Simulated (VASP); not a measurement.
# GePt in VASP: single point with PBEsol

Aim: the single point of GePt with PBEsol.

All numbers are computed with VASP 6.6.1; they aren't measurements. Logs are shortened: lines on timing, memory, paths and dates and some standing lists are left out, and cuts for length are marked.

### 1 The cell of the first run

The cell holds a slab with vacuum, 16 atoms: a = 3.700 Å, b = 6.092 Å, c = 25.424 Å, α = 90.00°, β = 90.00°, γ = 90.00°.

### 2 Single point, PBEsol

INCAR reads:

```
SYSTEM = GePt
ALGO = Fast ; DIPOL = 0.5 0.5 0.507
EDIFF = 1E-6 ; ENCUT = 520
GGA = PS ; IDIPOL = 3
ISIF = 2 ; ISMEAR = 0
LASPH = .TRUE. ; LCHARG = .FALSE.
LDIPOL = .TRUE. ; LREAL = Auto
LWAVE = .FALSE. ; NBANDS = 110
NELM = 80 ; PREC = Accurate
SIGMA = 0.1
```

KPOINTS reads:

```
k-points
0
G
  9 6 1
  0 0 0
```

POSCAR reads:

```
GePt
1.0
    3.7003360032      0.0000000000      0.0000000000
    0.0000000000      6.0924386789      0.0000000000
    0.0000000000      0.0000000000     25.4244479551
Ge Pt
8 8
Direct
    0.7500000000      0.5953691098      0.2981447176
    0.2500000000      0.0796174287      0.3211055094
    0.7500000000      0.9118468333      0.4059286260
    0.2500000000      0.3972140241      0.4374289808
    0.7500000000      0.5728769243      0.5205651988
    0.2500000000      0.0696481153      0.5520754277
    0.7500000000      0.9007288946      0.6342000738
    0.2500000000      0.4720265691      0.6802343618
    0.2500000000      0.6814369454      0.3663375201
    0.7500000000      0.3016461149      0.3663851119
    0.2500000000      0.7937158032      0.4801686621
    0.7500000000      0.1762448786      0.4811132477
    0.2500000000      0.6571217074      0.5901024427
    0.7500000000      0.2891981716      0.5903268424
    0.2500000000      0.8777219204      0.6953074479
    0.7500000000      0.2235865594      0.6969083541
```

Potentials or basis: VASP PAW PBE potentials, release 64 (Ge_d, Pt).

Run with:

```sh
> cat potpaw_PBE.64/Ge_d/POTCAR potpaw_PBE.64/Pt/POTCAR > POTCAR
> mpirun -np 1 vasp_std > vasp.out
```

OUTCAR:

```text
SYSTEM = GePt
   EDIFF = 1E-6
   ENCUT = 520
   GGA = PS
   ISIF = 2
   ISMEAR = 0
   LASPH = .TRUE.
   LREAL = Auto
   NELM = 80
   PREC = Accurate

 ion  position               nearest neighbor table
   1  0.750  0.595  0.298-  10 2.49   9 2.59   9 2.59
   2  0.250  0.080  0.321-  10 2.56  10 2.56   9 2.68
   3  0.750  0.912  0.406-  12 2.50   9 2.53   9 2.53  10 2.58  11 2.74  11 2.74
   4  0.250  0.397  0.437-   9 2.50  12 2.54  12 2.54  11 2.65  10 2.65  10 2.65
   5  0.750  0.573  0.521-  14 2.48  11 2.51  11 2.51  13 2.61  13 2.61  12 2.62
   6  0.250  0.070  0.552-  14 2.48  14 2.48  11 2.48  12 2.66  12 2.66  13 2.69
   7  0.750  0.901  0.634-  15 2.42  15 2.42  16 2.53  14 2.62  13 2.62  13 2.62
   8  0.250  0.472  0.680-  16 2.43  16 2.43  15 2.50  13 2.55  14 3.14  14 3.14
   9  0.250  0.681  0.366-   4 2.50   3 2.53   3 2.53   1 2.59   1 2.59   2 2.68  10 2.96  10 2.96
                            11 2.97
  10  0.750  0.302  0.366-   1 2.49   2 2.56   2 2.56   3 2.58   4 2.65   4 2.65   9 2.96   9 2.96
                            12 3.02
  11  0.250  0.794  0.480-   6 2.48   5 2.51   5 2.51   4 2.65   3 2.74   3 2.74  13 2.92   9 2.97
                            12 2.98  12 2.98
  12  0.750  0.176  0.481-   3 2.50   4 2.54   4 2.54   5 2.62   6 2.66   6 2.66  14 2.86  11 2.98
                            11 2.98  10 3.02
  13  0.250  0.657  0.590-   8 2.55   5 2.61   5 2.61   7 2.62   7 2.62   6 2.69  14 2.91  14 2.91
                            11 2.92  15 2.99
  14  0.750  0.289  0.590-   5 2.48   6 2.48   6 2.48   7 2.62  16 2.74  12 2.86  13 2.91  13 2.91
                             8 3.14   8 3.14
  15  0.250  0.878  0.695-   7 2.42   7 2.42   8 2.50  16 2.80  16 2.80  13 2.99
  16  0.750  0.224  0.697-   8 2.43   8 2.43   7 2.53  14 2.74  15 2.80  15 2.80

  LATTYP: Found a simple orthorhombic cell.
 ALAT       =     3.7003360032
 B/A-ratio  =     1.6464555310
 C/A-ratio  =     6.8708484670

  Lattice vectors:

 A1 = (   3.7003360032,   0.0000000000,   0.0000000000)
 A2 = (   0.0000000000,   6.0924386789,   0.0000000000)
 A3 = (   0.0000000000,   0.0000000000,  25.4244479551)

Analysis of symmetry for initial positions (statically):
=====================================================================
 Subroutine PRICEL returns:
 Original cell was already a primitive cell.

 Routine SETGRP: Setting up the symmetry group for a
 simple orthorhombic supercell.

 Subroutine GETGRP returns: Found  2 space group operations
 (whereof  1 operations were pure point group operations)
 out of a pool of  8 trial point group operations.

The static configuration has the point symmetry C_1 .
 The point group associated with its full space group is C_1h.

Analysis of symmetry for dynamics (positions and initial velocities):
=====================================================================
 Subroutine PRICEL returns:
 Original cell was already a primitive cell.

 Routine SETGRP: Setting up the symmetry group for a
 simple orthorhombic supercell.

 Subroutine GETGRP returns: Found  2 space group operations
 (whereof  1 operations were pure point group operations)
 out of a pool of  8 trial point group operations.

The dynamic configuration has the point symmetry C_1 .
 The point group associated with its full space group is C_1h.

 Subroutine INISYM returns: Found  2 space group operations
 (whereof  1 operations are pure point group operations),
 and found     1 'primitive' translations

----------------------------------------------------------------------------------------

                                     Primitive cell

  volume of cell :     573.1705

  direct lattice vectors                    reciprocal lattice vectors
     3.700336003  0.000000000  0.000000000     0.270245729  0.000000000  0.000000000
     0.000000000  6.092438679  0.000000000     0.000000000  0.164137885  0.000000000
     0.000000000  0.000000000 25.424447955     0.000000000  0.000000000  0.039332221

  length of vectors
     3.700336003  6.092438679 25.424447955     0.270245729  0.164137885  0.039332221

  position of ions in fractional coordinates (direct lattice)
     0.750000000  0.595369110  0.298144718
     0.250000000  0.079617429  0.321105509
     0.750000000  0.911846833  0.405928626
     0.250000000  0.397214024  0.437428981
     0.750000000  0.572876924  0.520565199
     0.250000000  0.069648115  0.552075428
[... 8 lines left out ...]
     0.250000000  0.877721920  0.695307448
[... 33 lines left out ...]
     0.000000000  0.027356314  0.000000000     0.000000000  0.166666667  0.000000000
     0.000000000  0.000000000  0.039332221     0.000000000  0.000000000  1.000000000

  Length of vectors
     0.030027303  0.027356314  0.039332221

  Shift w.r.t. Gamma in fractional coordinates (k-lattice)
     0.000000000  0.000000000  0.000000000

 Subroutine IBZKPT returns following result:
 ===========================================

 Found     20 irreducible k-points:

 Following reciprocal coordinates:
            Coordinates               Weight
  0.000000  0.000000  0.000000      1.000000
  0.111111  0.000000  0.000000      2.000000
  0.222222  0.000000  0.000000      2.000000
  0.333333  0.000000  0.000000      2.000000
  0.444444  0.000000  0.000000      2.000000
  0.000000  0.166667  0.000000      2.000000
[... 12 lines left out ...]
  0.333333  0.500000  0.000000      2.000000
  0.444444  0.500000  0.000000      2.000000
   k-points           NKPTS =     20   k-points in BZ     NKDIM =     20   number of bands    NBANDS=    110
   number of dos      NEDOS =    301   number of ions     NIONS =     16
   total plane-waves  NPLWV = 258048
   dimension x,y,z NGX =    28 NGY =   48 NGZ =  192
   dimension x,y,z NGXF=    56 NGYF=   96 NGZF=  384
   ions per type =               8   8
   NGX,Y,Z   is equivalent  to a cutoff of  12.58, 13.10, 12.55 a.u.
   NGXF,Y,Z  is equivalent  to a cutoff of  25.16, 26.20, 25.11 a.u.
 SYSTEM =  GePt
   PREC   = accura    normal or accurate (medium, high low for compatibility)
   ISTART =      0    job   : 0-new  1-cont  2-samecut
   ICHARG =      2    charge: 1-file 2-atom 10-const
   ISPIN  =      1    spin polarized calculation?
   LNONCOLLINEAR =      F non collinear calculations
   LSORBIT =      F    spin-orbit coupling
   LASPH  =      T    aspherical Exc in radial PAW
   ENCUT  =  520.0 eV  38.22 Ry    6.18 a.u.   6.88 11.33 47.27*2*pi/ulx,y,z
   NELM   =     80;   NELMIN=  2; NELMDL= -5     # of ELM steps
   EDIFF  = 0.1E-05   stopping-criterion for ELM
   LREAL  =      T    real-space projection
   EDIFFG = 0.1E-04   stopping-criterion for IOM
   NSW    =      0    number of steps for IOM
   IBRION =     -1    ionic relax: 0-MD 1-quasi-New 2-CG
   NFREE  =      0    steps in history (QN), initial steepest desc. (CG)
   ISIF   =      2    stress and relaxation
   ISYM   =      2    0-nonsym 1-usesym 2-fastsym
   POTIM  = 0.5000    time-step for ionic-motion
   TEBEG  =    0.0;   TEEND  =   0.0 temperature during run
   PSTRESS=    0.0 pullay stress
   NELECT =     192.0000    total number of electrons
   NUPDOWN=      -1.0000    fix difference up-down
   EMIN   =  10.00;   EMAX   =-10.00  energy-range for DOS
   EFERMI =   0.00;   METHOD = LEGACY
   ISMEAR =     0;   SIGMA  =   0.10  broadening in eV -4-tet -1-fermi 0-gaus
   EFERMI_NEDOS =   21; number of points for ismear=-14 and -15
   IALGO  =     68    algorithm
   IMIX   =      4    mixing-type and parameters
     AMIX     =   0.40;   BMIX     =  1.00
     AMIX_MAG =   1.60;   BMIX_MAG =  1.00
  volume/ion in A,a.u.               =      35.82       241.75
  Fermi-wavevector in a.u.,A,eV,Ry     =   1.136966  2.148553 17.588123  1.292691
  Thomas-Fermi vector in A             =   2.273671
   LORBIT       =      0    0 simple, 1 ext, 2 COOP (PROOUT), +10 PAW based schemes
   GGA     = PS    functional components
   LHFCALC =     F    Hartree Fock is set to
   AEXX    =    0.0000 exact exchange contribution
   IVDW    =     0    specifies the selected vdW correction
   LEPSILON=     F    determine dielectric tensor
   LRPA    =     F    only Hartree local field effects (RPA)
 non-spin polarized calculation
 RMM-DIIS sequential band-by-band and
 Gauss-broadening in eV      SIGMA  =   0.10
  energy-cutoff  :      520.00
  volume of cell :      573.17
 maximum number of plane-waves:     15484
 NGX is ok and might be reduce to    28

 dipolmoment           0.000000      0.000000     -0.045923 electrons x Angstroem

 number of electron     192.0000025 magnetization

 dipolmoment           0.000000      0.000000      0.062268 electrons x Angstroem

 Free energy of the ion-electron system (eV)
  ---------------------------------------------------
  ext. energy  EPLUGINS =         0.00000000
  ---------------------------------------------------
  free energy    TOTEN  =       -98.98599720 eV

  energy without entropy =      -98.95153616  energy(sigma->0) =      -98.96876668

 E-fermi :   1.3834     XC(G=0):  -6.4432

 val. band max:        1.3666215734   @ k =   0.3333   0.3333   0.0000
 cond. band min:       1.3847989016   @ k =   0.0000   0.5000   0.0000
 fundamental gap:      0.0181773282
 Fermi energy:         1.3833891867

 k-point     1 :       0.0000    0.0000    0.0000
  band No.  band energies     occupation
      1     -23.4796      2.00000
      2     -23.4789      2.00000
      3     -23.4428      2.00000
      4     -23.4320      2.00000
      5     -23.4304      2.00000
      6     -23.4193      2.00000
[... 2209 lines left out ...]
    107       4.4498      0.00000
    108       4.6680      0.00000
 [bands above 108 left out]

------------------------ aborting loop because EDIFF is reached ----------------------------------------

 vacuum level on the upper side and lower side of the slab       (xc-potential included)         0.130        -0.325

  FORCE on cell =-STRESS in cart. coord.  units (eV):
  Direction    XX          YY          ZZ          XY          YZ          ZX
  --------------------------------------------------------------------------------------
  -------------------------------------------------------------------------------------
  Total       -7.0189703     -6.1362132      0.0023180      0.0000000     -0.0291802      0.0000000
  in kB      -19.6200508    -17.1524895      0.0064794      0.0000000     -0.0815670      0.0000000
  external PRESSURE =     -12.2553537 kB  Pullay stress =       0.0000000 kB

 VOLUME and BASIS-vectors are now :
 -----------------------------------------------------------------------------
  energy-cutoff  :      520.00
  volume of cell :      573.17
      direct lattice vectors                 reciprocal lattice vectors
     3.700336003  0.000000000  0.000000000     0.270245729  0.000000000  0.000000000
     0.000000000  6.092438679  0.000000000     0.000000000  0.164137885  0.000000000
     0.000000000  0.000000000 25.424447955     0.000000000  0.000000000  0.039332221

 POSITION                                       TOTAL-FORCE (eV/Angst)
 -----------------------------------------------------------------------------------
      2.77525      3.62725      7.58016         0.000000      0.002418     -0.010229
      0.92508      0.48506      8.16393         0.000000      0.002984     -0.001861
      2.77525      5.55537     10.32051         0.000000     -0.008720      0.004691
      0.92508      2.42000     11.12139         0.000000     -0.001477     -0.000032
      2.77525      3.49022     13.23508         0.000000      0.002447     -0.004234
      0.92508      0.42433     14.03621         0.000000      0.006438      0.006729
[... 8 lines left out ...]
      0.92508      5.34747     17.67781         0.000000      0.002283      0.016021
      2.77525      1.36219     17.71851         0.000000     -0.000449     -0.006388
 -----------------------------------------------------------------------------------
    total drift:                                0.000000     -0.001377      0.005861

  FREE ENERGIE OF THE ION-ELECTRON SYSTEM (eV)
  ---------------------------------------------------
  free  energy   TOTEN  =       -98.9859971964 eV

  energy  without entropy=      -98.9515361576  energy(sigma->0) =      -98.96876668

 vacuum level on the upper side and lower side of the slab         6.583         6.137
```

It took 75 min on 1 thread of Oxide Virtual Turin-like, shared host; peak memory 1 GiB.

Results:

| Property | Result |
| --- | --- |
| Free energy | -98.9860 eV |
| Largest force | 0.016 eV/Å |
| Band gap on the k mesh | zero (bands 96 and 97 overlap by 1.74 eV) |

Forces in eV/Å, atoms in the order of the input:
```
Ge   0.000  0.002 -0.010
Ge   0.000  0.003 -0.002
Ge   0.000 -0.009  0.005
Ge   0.000 -0.001  0.000
Ge   0.000  0.002 -0.004
Ge   0.000  0.006  0.007
Ge   0.000  0.000 -0.013
Ge   0.000 -0.006  0.000
Pt   0.000  0.002 -0.006
Pt   0.000  0.005 -0.002
Pt   0.000 -0.003 -0.004
Pt   0.000 -0.001  0.000
Pt   0.000 -0.005  0.004
Pt   0.000  0.001  0.016
Pt   0.000  0.002  0.016
Pt   0.000  0.000 -0.006
```

Caveat: the PAW data sets were made with another functional, which shifts forces and pressure a little; spin-orbit coupling is left out, which moves the levels of the heavy elements.
